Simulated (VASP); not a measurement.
Wanted: the native input for a VASP 6.6.1 run.

- Task: single point
- Functional: r2SCAN
- Potentials or basis: VASP PAW PBE potentials, release 64 (Sc_sv, Si)
- Cutoff: 520 eV
- k mesh: 8 × 8 × 7
- Occupations: fermi-dirac, width 0.05 eV
- Spin: no spin polarisation
- Dipole correction: no
- Further INCAR settings: ALGO = Normal; EDIFF = 1e-06; NBANDS = 16

The system is ScSi2.

```
Sc Si
1.0
     3.96026    0.00000    0.00000
    -1.98013    3.42968    0.00000
     0.00000    0.00000    3.53551
Sc Si
1 2
Direct
  0.00000 0.00000 0.00000
  0.66667 0.33333 0.50000
  0.33333 0.66667 0.50000
```

These files were run (other wordings do the same):

POSCAR

```
ScSi2
1.0
    3.9602572900      0.0000000000      0.0000000000
   -1.9801286450      3.4296834187      0.0000000000
    0.0000000000      0.0000000000      3.5355134344
Sc Si
1 2
Direct
    0.0000000000      0.0000000000      0.0000000000
    0.6666666667      0.3333333333      0.5000000000
    0.3333333333      0.6666666667      0.5000000000
```

INCAR.step1

```
SYSTEM = ScSi2
PREC     = Accurate       ! precision mode
ENCUT    = 520            ! plane-wave cutoff, eV
ISMEAR   = -1             ! smearing method
SIGMA    = 0.05           ! smearing width, eV
LREAL    = .False.        ! projectors in reciprocal space
LASPH    = .True.         ! aspherical terms in the spheres
NELM     = 80             ! most SCF steps
NBANDS   = 16             ! bands
GGA      = PE             ! functional
ALGO     = Normal         ! electronic algorithm
EDIFF    = 1E-4           ! SCF threshold, eV
LWAVE    = .True.         ! write WAVECAR
LCHARG   = .False.        ! write CHGCAR
```

INCAR.step2

```
SYSTEM = ScSi2
PREC     = Accurate       ! precision mode
ENCUT    = 520            ! plane-wave cutoff, eV
EDIFF    = 1E-6           ! SCF threshold, eV
ISMEAR   = -1             ! smearing method
SIGMA    = 0.05           ! smearing width, eV
LREAL    = .False.        ! projectors in reciprocal space
LASPH    = .True.         ! aspherical terms in the spheres
NELM     = 80             ! most SCF steps
ALGO     = Normal         ! electronic algorithm
ISIF     = 2              ! what is computed and relaxed
LWAVE    = .False.        ! write WAVECAR
LCHARG   = .False.        ! write CHGCAR
METAGGA  = R2SCAN         ! meta-GGA
LMIXTAU  = .True.       
NBANDS   = 16             ! bands
ISTART   = 1
```

KPOINTS

```
Automatic mesh
0
Gamma
  8 8 7
  0 0 0
```

Potentials or basis: VASP PAW PBE potentials, release 64 (Sc_sv, Si).

Command:

```console
$ cat potpaw_PBE.64/Sc_sv/POTCAR potpaw_PBE.64/Si/POTCAR > POTCAR
$ cp INCAR.step1 INCAR
$ mpirun -np 1 vasp_std > vasp.out
$ cp INCAR.step2 INCAR
$ mpirun -np 1 vasp_std > vasp.out
```

It gave:

```json
{"Pressure": "5.2 GPa", "Band gap on the k mesh": "zero (an odd number of electrons rules out a gap without spin polarisation)"}
```

Caveat: the cell stands under pressure; the PAW data sets were made with another functional, which shifts forces and pressure a little; an odd number of electrons without spin polarisation forces a metal; a magnetic or distorted state may lie lower.

Run time: 52 s on 1 thread of Intel(R) Xeon(R) 6975P-C (Granite Rapids), on a shared host, peak memory 0.18 GiB.
